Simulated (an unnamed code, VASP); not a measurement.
Sr in VASP and in the unnamed code

```
Sr
1.0
     4.29404    0.00000    0.00000
    -2.14702    3.55283    0.00000
     0.00000    0.00000    6.71543
Sr
2
Direct
  0.21957 0.66667 0.25000
  0.78043 0.33333 0.75000
```

Change from the starting cell: mode 4 frozen in at -0.467 Å, normal strain along x +0.0467.

Alike in both runs: task single point; functional LDA; k mesh 12 × 12 × 8; occupations gaussian, width 0.15 eV; no spin polarisation.

|  | VASP | unnamed code |
| --- | --- | --- |
| version | VASP 6.6.1 | unnamed code |
| potentials or method | VASP PAW LDA potentials, release 64 (Sr_sv) | scalar-relativistic, plane waves, PAW |
| plane-wave cutoff (eV) | 520 | 420 |
| valence electrons in the cell | 20 | 20 |

The unnamed code gave:

- gap on the k mesh at the Fermi level (eV): none
- pressure (GPa): -0.5
- traceless stress, the component that is largest in VASP (GPa): 1.41
- rms of the force components (eV/Å): 0.195

**Question.** What did VASP give for the same quantities?

**Answer.** gap on the k mesh at the Fermi level (eV): none; pressure (GPa): -0.5; traceless stress, the component that is largest in VASP (GPa): 1.42; rms of the force components (eV/Å): 0.196.

LDA's correlation is that of Perdew and Zunger in VASP and of Perdew and Wang (1992) in the unnamed code. Atom by atom the forces differ by 0.001 eV/Å (rms over components). A gap of «none» marks a metal or a gap that the smearing closes.

How long it took:

|  | VASP | unnamed code |
| --- | --- | --- |
| wall time | not given | 28 s |
| run on | 1 core | 1 thread |
| processor | AMD EPYC 9R45 (Zen 5) | Arm Neoverse V2 |
| launch command | `mpirun -np 1 vasp_std > vasp.out` | `dft run input.yaml --threads 1 --pin off --max-ram 2048MiB --backend cpu --events-out ev --progress --plain --runs-dir out` |

Each time is that of a single run on a shared host, so it is rough. A run may also have computed things that aren't shown. The unnamed code was a development build. These times show the scale of the cost.
